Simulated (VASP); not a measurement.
Input of a VASP 6.6.1 run:

File INCAR:

```
PREC = Accurate
ENCUT = 400
EDIFF = 1E-6
ISMEAR = 0
SIGMA = 0.05
LREAL = False
LASPH = True
NELM = 120
ALGO = Normal
ISIF = 2
LWAVE = False
LCHARG = False
LDIPOL = True
IDIPOL = 3
DIPOL = 0.5 0.5 0.278
GGA = PE
IVDW = 12
NBANDS = 13
GGA_COMPAT = False
NELMDL = -8
```

The input KPOINTS:

```
regular mesh
0
Gamma
  9 9 1
```

POSCAR

```
AlPH2
1.0
    3.9064435105      0.0000000000      0.0000000000
   -1.9532217553      3.3830793186      0.0000000000
    0.0000000000      0.0000000000     21.1001168416
Al P H
1 1 2
Direct
    0.3333333333      0.6666666667      0.2945180952
    0.6666666667      0.3333333333      0.2569888770
    0.3333333333      0.6666666667      0.3696717369
    0.6666666667      0.3333333333      0.1895724100
```

Potentials or basis: VASP PAW PBE potentials, release 64 (Al, P, H).

Launch:

```sh
$ cat potpaw_PBE.64/Al/POTCAR potpaw_PBE.64/P/POTCAR potpaw_PBE.64/H/POTCAR > POTCAR
$ mpirun -np 1 vasp_std > vasp.out
```

Task: Predict the dispersion energy per atom.

Result: -0.087 eV.

Task: Estimate the band gap on the k mesh.

Result: 3.19 eV, direct.

Task: What does it give for the largest force?

Result: 0.021 eV/Å.

Forces in eV/Å, atoms in the order of the input:
```
Al   0.000  0.000 -0.008
P    0.000  0.000 -0.020
H    0.000  0.000  0.007
H    0.000  0.000  0.021
```

The PBE+D3(BJ) single point behind this (4 atoms in its input) took 1.8 min of wall time on one MPI rank of AMD EPYC 7R43 (Zen 3). The host was shared, so the time is rough.
